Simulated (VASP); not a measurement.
Set up this calculation in VASP 6.6.1, as the native input.

- Task: single point
- Functional: LDA
- Potentials or basis: VASP PAW LDA potentials, release 64 (Al)
- Cutoff: 500 eV
- k mesh: 15 × 15 × 8
- Occupations: fermi-dirac, width 0.08 eV
- Spin: no spin polarisation
- Dipole correction: no
- Further INCAR settings: ALGO = Normal; EDIFF = 1e-06; NBANDS = 10

The structure of Al lies in POSCAR:

```
Al
1.0
    2.1721308786      0.0000000000      0.0000000000
   -1.0860654393      1.8811205212      0.0000000000
    0.0000000000      0.0000000000      3.5131486179
Al
2
Direct
    0.3333333333      0.6666666667      0.2500000000
    0.6666666667      0.3333333333      0.7500000000
```

This isn't the form of Al at room conditions, which is fcc.

The input as run:

INCAR

```
SYSTEM = Al
PREC = Accurate
ENCUT = 500
EDIFF = 1E-6
ISMEAR = -1
SIGMA = 0.08
LREAL = .False.
LASPH = .True.
NELM = 120
ALGO = Normal
ISIF = 2
LWAVE = .False.
LCHARG = .True.
LELF = .True.
LVHAR = .True.
NBANDS = 10
GGA_COMPAT = .False.
```

KPOINTS

```
regular mesh
0
Gamma
  15 15 8
  0 0 0
```

Potentials or basis: VASP PAW LDA potentials, release 64 (Al).

Run with:

```sh
$ cat potpaw_LDA.64/Al/POTCAR > POTCAR
$ mpirun -np 1 vasp_std > vasp.out
```

Results of the run:

```yaml
Pressure: 339.1 GPa
Band_gap_on_the_k_mesh: zero (bands 3 and 4 overlap by 10.47 eV)
```

Caveat: the cell stands under pressure.

Run time: 8.5 s on 1 thread of Intel(R) Xeon(R) Processor (Emerald Rapids), on a shared host, peak memory 0.12 GiB.
